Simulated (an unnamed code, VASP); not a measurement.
# One calculation of SiNi, two programs

Contents of INCAR:

```
PREC     = Accurate       # precision mode
ENCUT    = 520            # plane-wave cutoff, eV
EDIFF    = 1E-6           # SCF threshold, eV
ISMEAR   = -1             # smearing method
SIGMA    = 0.05           # smearing width, eV
LREAL    = F              # projectors in reciprocal space
LASPH    = T              # aspherical terms in the spheres
NELM     = 150            # most SCF steps
ALGO     = Normal         # electronic algorithm
ISIF     = 2              # what is computed and relaxed
LWAVE    = F              # write WAVECAR
LCHARG   = F              # write CHGCAR
ISPIN    = 2              # spin polarisation
MAGMOM   = 1 1 1 1 0 0 0 0 # initial moments
LORBIT   = 11             # projections on sites
LMAXMIX  = 4              # l up to which the mixer works
GGA      = RP             # functional
NBANDS   = 42             # bands
```

KPOINTS

```
Automatic mesh
0
Gamma
  5 8 5
```

File POSCAR:

```
SiNi
1.0
    5.1731000000      0.0000000000      0.0000000000
    0.0000000000      3.3381000000      0.0000000000
    0.0000000000      0.0000000000      5.6049000000
Ni Si
4 4
Direct
    0.9922100000      0.7500000000      0.8124800000
    0.5077900000      0.2500000000      0.3124800000
    0.4922100000      0.7500000000      0.6875200000
    0.0077900000      0.2500000000      0.1875200000
    0.6787200000      0.2500000000      0.9175000000
    0.8212800000      0.7500000000      0.4175000000
    0.1787200000      0.2500000000      0.5825000000
    0.3212800000      0.7500000000      0.0825000000
```

File input.yaml:

```yaml
crystal:
  lattice:
    - [5.1731, 0.0, 0.0]
    - [0.0, 3.3381, 0.0]
    - [0.0, 0.0, 5.6049]
  atoms:
    - { symbol: Ni, position: [0.99221, 0.75, 0.81248], spin: 1.0 }
    - { symbol: Ni, position: [0.50779, 0.25, 0.31248], spin: 1.0 }
    - { symbol: Ni, position: [0.49221, 0.75, 0.68752], spin: 1.0 }
    - { symbol: Ni, position: [0.00779, 0.25, 0.18752], spin: 1.0 }
    - { symbol: Si, position: [0.67872, 0.25, 0.9175] }
    - { symbol: Si, position: [0.82128, 0.75, 0.4175] }
    - { symbol: Si, position: [0.17872, 0.25, 0.5825] }
    - { symbol: Si, position: [0.32128, 0.75, 0.0825] }
hamiltonian:
  xc: rpbe
  pseudopotentials: { kind: paw }
magnetization:
  spin_polarized: true
kpoints:
  mp_grid: { grid: [5, 8, 5] }
  band_path:
    path:
      - [[0.0, 0.0, 0.0], [0.0, -0.5, 0.0], [-0.5, -0.5, 0.0], [-0.5, 0.0, 0.0], [0.0, 0.0, 0.0], [0.0, 0.0, -0.5], [0.0, -0.5, -0.5], [-0.5, -0.5, -0.5], [-0.5, 0.0, -0.5], [0.0, 0.0, -0.5]]
      - [[-0.5, 0.0, 0.0], [-0.5, 0.0, -0.5]]
      - [[0.0, -0.5, -0.5], [0.0, -0.5, 0.0]]
      - [[-0.5, -0.5, 0.0], [-0.5, -0.5, -0.5]]
    npoints: 10
scf:
  occupations: { method: fermi_dirac, width: 0.05 }
  n_extra_bands: 20
output:
  forces: true
  stress: true
  eigenvalues: true
  fatbands: true
```

Alike in both runs: functional RPBE; k mesh 5 × 8 × 5; occupations fermi-dirac, width 0.05 eV; collinear spin.

|  | VASP | unnamed code |
| --- | --- | --- |
| version | VASP 6.6.1 | unnamed code |
| potentials or method | VASP PAW PBE potentials, release 64 (Ni, Si) | unnamed-code PAW |
| plane-wave cutoff (eV) | 520 | 420 |
| valence electrons in the cell | 56 | 88 |
| task | single point | band structure |

```tsv
	VASP	unnamed code	unnamed code less VASP
gap on the k mesh at the Fermi level (eV)	none	none	-
pressure (GPa)	5.1	5.3	+0.17
traceless stress, the component that is largest in VASP (GPa)	-1.52	-1.57	-0.049
rms of the force components (eV/Å)	0.042	0.039	-0.0036
net moment per atom (μB)	0.00	0.00	0.000
```

VASP's potentials were made for PBE, not for RPBE. Atom by atom the forces differ by 0.004 eV/Å (rms over components). A gap of «none» marks a metal or a gap that the smearing closes. With one functional, cell and mesh, what is left measures potentials, basis and numerics. VASP's potentials hold 56 valence electrons a cell and the unnamed code's 88, so a difference there can come from the potentials and not from the codes.

How long it took:

- unnamed code: 34 s of wall time on 4 threads of an Arm Neoverse V2, started by `dft run input.yaml --threads 4 --pin off --max-ram 11264MiB --backend cpu --events-out ev --progress --plain --runs-dir out`.

Each time is that of a single run on a host shared with other jobs, which can slow it. A time includes anything else that the run computed. The unnamed code was a development build.
